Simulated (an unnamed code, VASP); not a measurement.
One calculation of Sr3Zn2H, two programs

Contents of INCAR:

```
ALGO = Normal ; EDIFF = 1E-7
ENCUT = 520 ; GGA = PE
ISIF = 2 ; ISMEAR = 0
LASPH = True ; LCHARG = False
LREAL = False ; LWAVE = False
NBANDS = 36 ; NELM = 100
PREC = Accurate ; SIGMA = 0.1
```

The input KPOINTS:

```
k-points
0
Gamma
  6 6 2
```

The input POSCAR:

```
Sr3Zn2H
1.0
    3.3946681800      0.0000000000      0.0000000000
    0.0000000000      3.3946681800      0.0000000000
    0.0000000000      0.0000000000     10.4047685900
Sr Zn H
3 2 1
Direct
    0.5000000000      0.5000000000      0.1817286000
    0.5000000000      0.5000000000      0.5000000000
    0.5000000000      0.5000000000      0.8182714000
    0.0000000000      0.0000000000      0.3392778000
    0.0000000000      0.0000000000      0.6607222000
    0.0000000000      0.0000000000      0.0000000000
```

Input for the unnamed code:

```yaml
crystal:
  lattice:
    - [3.39466818, 0.0, 0.0]
    - [0.0, 3.39466818, 0.0]
    - [0.0, 0.0, 10.40476859]
  atoms:
    - { symbol: Sr, position: [0.5, 0.5, 0.1817286] }
    - { symbol: Sr, position: [0.5, 0.5, 0.5] }
    - { symbol: Sr, position: [0.5, 0.5, 0.8182714] }
    - { symbol: Zn, position: [0.0, 0.0, 0.3392778] }
    - { symbol: Zn, position: [0.0, 0.0, 0.6607222] }
    - { symbol: H, position: [0.0, 0.0, 0.0] }
basis:
  ecutwfc: 420
kpoints:
  mp_grid: { grid: [6, 6, 2] }
hamiltonian:
  xc: pbe
scf:
  occupations: { method: gaussian, width: 0.1 }
  lower_state_search: "off"
output:
  forces: true
  stress: true
  eigenvalues: true
```

Change from the starting cell: species swapped into the Mg3HgAu2 type (P4/mmm, No. 123).

Alike in both runs: task single point; functional PBE; k mesh 6 × 6 × 2; occupations gaussian, width 0.1 eV; no spin polarisation.

```csv
,VASP,unnamed code
version,VASP 6.6.1,unnamed code
potentials or method,"VASP PAW PBE potentials, release 64 (Sr_sv, Zn, H)","scalar-relativistic, plane waves, PAW"
plane-wave cutoff (eV),520,420
valence electrons in the cell,55,55
```

```tsv
	VASP	unnamed code	unnamed code less VASP
gap on the k mesh at the Fermi level (eV)	none	none	-
pressure (GPa)	19.0	18.6	-0.33
traceless stress, the component that is largest in VASP (GPa)	-0.17	-0.17	+0.001
rms of the force components (eV/Å)	0.803	0.791	-0.0119
```

Atom by atom the forces differ by 0.012 eV/Å (rms over components). A gap of «none» marks a metal or a gap that the smearing closes.

Cost of the runs:

- unnamed code: 5.2 s of wall time on 1 thread of an Arm Neoverse V2, started by `dft run input.yaml --threads 1 --pin off --max-ram 2560MiB --backend cpu --events-out ev --progress --plain --runs-dir out`.

Each time is that of a single run on a host shared with other jobs, which can slow it. A time includes anything else that the run computed. The unnamed code was a development build. These times show the scale of the cost.
